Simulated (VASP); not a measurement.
# CaNiW4 (F-43m) in VASP: a series of runs, part 2 of 2

VASP 6.6.1.

## 3. Single point, PBE, collinear spin, ferromagnetic start

This run uses another cell than the first one, of 15.87 Å³/atom.

File INCAR:

```
PREC     = Accurate       # precision mode
ENCUT    = 520            # plane-wave cutoff, eV
EDIFF    = 1E-7           # SCF threshold, eV
ISMEAR   = 0              # smearing method
SIGMA    = 0.1            # smearing width, eV
LREAL    = False          # projectors in reciprocal space
LASPH    = True           # aspherical terms in the spheres
NELM     = 150            # most SCF steps
ALGO     = Normal         # electronic algorithm
ISIF     = 2              # what is computed and relaxed
LWAVE    = False          # write WAVECAR
LCHARG   = False          # write CHGCAR
ISPIN    = 2              # spin polarisation
MAGMOM   = 0 2 0 0 0 0    # initial moments
LORBIT   = 11             # projections on sites
LMAXMIX  = 4              # l up to which the mixer works
GGA      = PE             # functional
NBANDS   = 51             # bands
```

File KPOINTS:

```
regular mesh
0
Gamma
  4 4 4
```

File POSCAR:

```
CaNiW4
1.0
    0.0000000000      3.6245608487      3.6245608487
    3.6245608487      0.0000000000      3.6245608487
    3.6245608487      3.6245608487      0.0000000000
Ca Ni W
1 1 4
Direct
    0.0000000000      0.0000000000      0.0000000000
    0.2500000000      0.2500000000      0.2500000000
    0.6257700000      0.1226900000      0.6257700000
    0.6257700000      0.6257700000      0.1226900000
    0.6257700000      0.6257700000      0.6257700000
    0.1226900000      0.6257700000      0.6257700000
```

Potentials or basis: VASP PAW PBE potentials, release 64 (Ca_sv, Ni, W_sv).

Command:

```sh
cat potpaw_PBE.64/Ca_sv/POTCAR potpaw_PBE.64/Ni/POTCAR potpaw_PBE.64/W_sv/POTCAR > POTCAR
mpirun -np 1 vasp_std > vasp.out
```

OUTCAR:

```text
PREC = Accurate
   ENCUT = 520
   EDIFF = 1E-7
   ISMEAR = 0
   LREAL = False
   LASPH = True
   NELM = 150
   ISIF = 2
   ISPIN = 2
   LORBIT = 11
   GGA = PE

 ion  position               nearest neighbor table
   1  0.000  0.000  0.000-   4 3.00   3 3.00   6 3.00   5 3.00   5 3.00   5 3.00   3 3.00   4 3.00
                             4 3.00   6 3.00   6 3.00   3 3.00
   2  0.250  0.250  0.250-   3 3.01   6 3.01   4 3.01   6 3.01   3 3.01   4 3.01   5 3.01   5 3.01
                             5 3.01   3 3.01   4 3.01   6 3.01
   3  0.626  0.123  0.626-   4 2.55   5 2.55   6 2.55   4 2.58   5 2.58   6 2.58   1 3.00   1 3.00
                             1 3.00   2 3.01   2 3.01   2 3.01
   4  0.626  0.626  0.123-   3 2.55   5 2.55   6 2.55   5 2.58   3 2.58   6 2.58   1 3.00   1 3.00
                             1 3.00   2 3.01   2 3.01   2 3.01
   5  0.626  0.626  0.626-   3 2.55   4 2.55   6 2.55   4 2.58   3 2.58   6 2.58   1 3.00   1 3.00
                             1 3.00   2 3.01   2 3.01   2 3.01
   6  0.123  0.626  0.626-   3 2.55   4 2.55   5 2.55   5 2.58   4 2.58   3 2.58   1 3.00   1 3.00
                             1 3.00   2 3.01   2 3.01   2 3.01

  LATTYP: Found a face centered cubic cell.
 ALAT       =     7.2491216974

  Lattice vectors:

 A1 = (   0.0000000000,   3.6245608487,   3.6245608487)
 A2 = (   3.6245608487,   0.0000000000,   3.6245608487)
 A3 = (   3.6245608487,   3.6245608487,   0.0000000000)

Analysis of symmetry for initial positions (statically):
=====================================================================
 Subroutine PRICEL returns:
 Original cell was already a primitive cell.

 Routine SETGRP: Setting up the symmetry group for a
 face centered cubic supercell.

 Subroutine GETGRP returns: Found 24 space group operations
 (whereof 24 operations were pure point group operations)
 out of a pool of 48 trial point group operations.

The static configuration has the point symmetry T_d .

Analysis of symmetry for dynamics (positions and initial velocities):
=====================================================================
 Subroutine PRICEL returns:
 Original cell was already a primitive cell.

 Routine SETGRP: Setting up the symmetry group for a
 face centered cubic supercell.

 Subroutine GETGRP returns: Found 24 space group operations
 (whereof 24 operations were pure point group operations)
 out of a pool of 48 trial point group operations.

The dynamic configuration has the point symmetry T_d .

Analysis of structural, dynamic, and magnetic symmetry:
=====================================================================
 Subroutine PRICEL returns:
 Original cell was already a primitive cell.

 Routine SETGRP: Setting up the symmetry group for a
 face centered cubic supercell.

 Subroutine GETGRP returns: Found 24 space group operations
 (whereof 24 operations were pure point group operations)
 out of a pool of 48 trial point group operations.

The overall configuration has the point symmetry T_d .

 Subroutine INISYM returns: Found 24 space group operations
 (whereof 24 operations are pure point group operations),
 and found     1 'primitive' translations

----------------------------------------------------------------------------------------

                                     Primitive cell

  volume of cell :      95.2349

  direct lattice vectors                    reciprocal lattice vectors
     0.000000000  3.624560849  3.624560849    -0.137947746  0.137947746  0.137947746
     3.624560849  0.000000000  3.624560849     0.137947746 -0.137947746  0.137947746
[... 90 lines left out ...]
   EFERMI =   0.00;   METHOD = LEGACY
   ISMEAR =     0;   SIGMA  =   0.10  broadening in eV -4-tet -1-fermi 0-gaus
   EFERMI_NEDOS =   21; number of points for ismear=-14 and -15
   IALGO  =     38    algorithm
   IMIX   =      4    mixing-type and parameters
     AMIX     =   0.40;   BMIX     =  1.00
     AMIX_MAG =   1.60;   BMIX_MAG =  1.00
  volume/ion in A,a.u.               =      15.87       107.11
  Fermi-wavevector in a.u.,A,eV,Ry     =   1.518497  2.869543 31.372769  2.305833
  Thomas-Fermi vector in A             =   2.627610
   LORBIT       =     11    0 simple, 1 ext, 2 COOP (PROOUT), +10 PAW based schemes
   GGA     = PE    functional components
   LHFCALC =     F    Hartree Fock is set to
   AEXX    =    0.0000 exact exchange contribution
   IVDW    =     0    specifies the selected vdW correction
   LEPSILON=     F    determine dielectric tensor
   LRPA    =     F    only Hartree local field effects (RPA)
 spin polarized calculation
 Gauss-broadening in eV      SIGMA  =   0.10
  energy-cutoff  :      520.00
  volume of cell :       95.23
 maximum number of plane-waves:      2637
 NGX is ok and might be reduce to    40

 number of electron      75.9999987 magnetization      -0.1286372

 number of electron      75.9999988 magnetization       0.0000546

 Free energy of the ion-electron system (eV)
  ---------------------------------------------------
  ext. energy  EPLUGINS =         0.00000000
  ---------------------------------------------------
  free energy    TOTEN  =       -53.60528125 eV

  energy without entropy =      -53.58478284  energy(sigma->0) =      -53.59503204

 E-fermi :   9.2540     XC(G=0): -12.7907

 val. band max:        9.1618924872   @ k =   0.5000   0.0000   0.0000
 cond. band min:       9.2707819584   @ k =   0.2500   0.2500   0.0000
 fundamental gap:      0.1088894712
 Fermi energy:         9.2540313496

 spin component 1

 k-point     1 :       0.0000    0.0000    0.0000
  band No.  band energies     occupation
      1     -64.2838      1.00000
      2     -64.0125      1.00000
      3     -64.0125      1.00000
      4     -64.0125      1.00000
      5     -30.1843      1.00000
      6     -29.6353      1.00000
[... 413 lines left out ...]
     49      14.4246      0.00000
     50      14.7776      0.00000
 Fermi energy:         9.2540313496

 spin component 2

 k-point     1 :       0.0000    0.0000    0.0000
  band No.  band energies     occupation
      1     -64.2838      1.00000
      2     -64.0125      1.00000
      3     -64.0125      1.00000
      4     -64.0125      1.00000
      5     -30.1843      1.00000
      6     -29.6353      1.00000
[... 413 lines left out ...]
     49      14.4246      0.00000
     50      14.7776      0.00000
 [bands above 50 left out]

------------------------ aborting loop because EDIFF is reached ----------------------------------------

  FORCE on cell =-STRESS in cart. coord.  units (eV):
  Direction    XX          YY          ZZ          XY          YZ          ZX
  --------------------------------------------------------------------------------------
  -------------------------------------------------------------------------------------
  Total       18.8294512     18.8294512     18.8294512      0.0000000      0.0000000      0.0000000
  in kB      316.7758493    316.7758493    316.7758493      0.0000000      0.0000000      0.0000000
  external PRESSURE =     316.7758493 kB  Pullay stress =       0.0000000 kB

 VOLUME and BASIS-vectors are now :
 -----------------------------------------------------------------------------
  energy-cutoff  :      520.00
  volume of cell :       95.23
      direct lattice vectors                 reciprocal lattice vectors
     0.000000000  3.624560849  3.624560849    -0.137947746  0.137947746  0.137947746
     3.624560849  0.000000000  3.624560849     0.137947746 -0.137947746  0.137947746
     3.624560849  3.624560849  0.000000000     0.137947746  0.137947746 -0.137947746

 POSITION                                       TOTAL-FORCE (eV/Angst)
 -----------------------------------------------------------------------------------
      0.00000      0.00000      0.00000         0.000000      0.000000      0.000000
      1.81228      1.81228      1.81228         0.000000      0.000000      0.000000
      2.71284      4.53628      2.71284         0.231734     -0.231734      0.231734
      2.71284      2.71284      4.53628         0.231734      0.231734     -0.231734
      4.53628      4.53628      4.53628        -0.231734     -0.231734     -0.231734
      4.53628      2.71284      2.71284        -0.231734      0.231734      0.231734
 -----------------------------------------------------------------------------------
    total drift:                               -0.000000     -0.000000     -0.000000

  FREE ENERGIE OF THE ION-ELECTRON SYSTEM (eV)
  ---------------------------------------------------
  free  energy   TOTEN  =       -53.6052812452 eV

  energy  without entropy=      -53.5847828439  energy(sigma->0) =      -53.59503204

 total charge

# of ion       s       p       d       tot
------------------------------------------
    1        2.090   5.902   0.443   8.434
    2        0.392   0.381   8.254   9.027
    3        2.484   6.299   3.623  12.406
    4        2.484   6.299   3.623  12.406
    5        2.484   6.299   3.623  12.406
    6        2.484   6.299   3.623  12.406
--------------------------------------------------
tot         12.419  31.479  23.188  67.085

 magnetization (x)

# of ion       s       p       d       tot
------------------------------------------
    1       -0.000   0.000  -0.000  -0.000
    2        0.000   0.000   0.000   0.000
    3       -0.000   0.000  -0.000  -0.000
    4       -0.000   0.000  -0.000  -0.000
    5       -0.000   0.000  -0.000  -0.000
    6       -0.000   0.000  -0.000  -0.000
--------------------------------------------------
tot         -0.000   0.000   0.000   0.000
```

It took 4.3 min on 1 thread of Oxide Virtual Turin-like, shared host; peak memory 0.28 GiB.

Results:

| Property | Result |
| --- | --- |
| Free energy | -53.6053 eV |
| Pressure | 31.7 GPa |
| Largest force | 0.401 eV/Å |
| Band gap on the k mesh | zero (filled and empty bands overlap) |
| Net moment | 0.00 μB per cell |
| Valence electrons inside the program's atomic spheres | Ca 8.43; Ni 9.03; W 12.41 |

Forces on the atoms (eV/Å):
```
Ca   0.000  0.000  0.000
Ni   0.000  0.000  0.000
W    0.232 -0.232  0.232
W    0.232  0.232 -0.232
W   -0.232 -0.232 -0.232
W   -0.232  0.232  0.232
```

Levels at points of the mesh, in eV from the Fermi level:
Spin up:
```csv
k point,band 36,band 37,band 38,band 39,band 40,band 41
"(0.00, 0.00, 0.00)",1.68,1.68,1.68,2.46,2.46,2.93
"(0.50, 0.00, 0.00)",-1.03,-0.41,-0.09,-0.09,0.04,0.04
"(0.50, 0.50, 0.00)",-0.88,-0.61,-0.32,-0.32,-0.17,0.61
```
Spin down:
```tsv
k point	band 34	band 35	band 36	band 37	band 38	band 39	band 40	band 41	band 42	band 43
(0.00, 0.00, 0.00)	-1.48	-1.48	1.68	1.68	1.68	2.46	2.46	2.93	2.93	2.93
(0.50, 0.00, 0.00)	-1.12	-1.12	-1.03	-0.41	-0.09	-0.09	0.04	0.04	2.64	2.69
(0.50, 0.50, 0.00)	-1.65	-1.54	-0.88	-0.61	-0.32	-0.32	-0.17	0.61	0.63	0.63
```

Caveat: the k points lie up to 0.38 Å⁻¹ apart, too coarse for converged energies and pressures of a metal; the moments typed at the start vanished in this run; spin-orbit coupling is left out, which moves the levels of the heavy elements.

The gap in the log of VASP goes by the Fermi energy; the results here count the filled bands.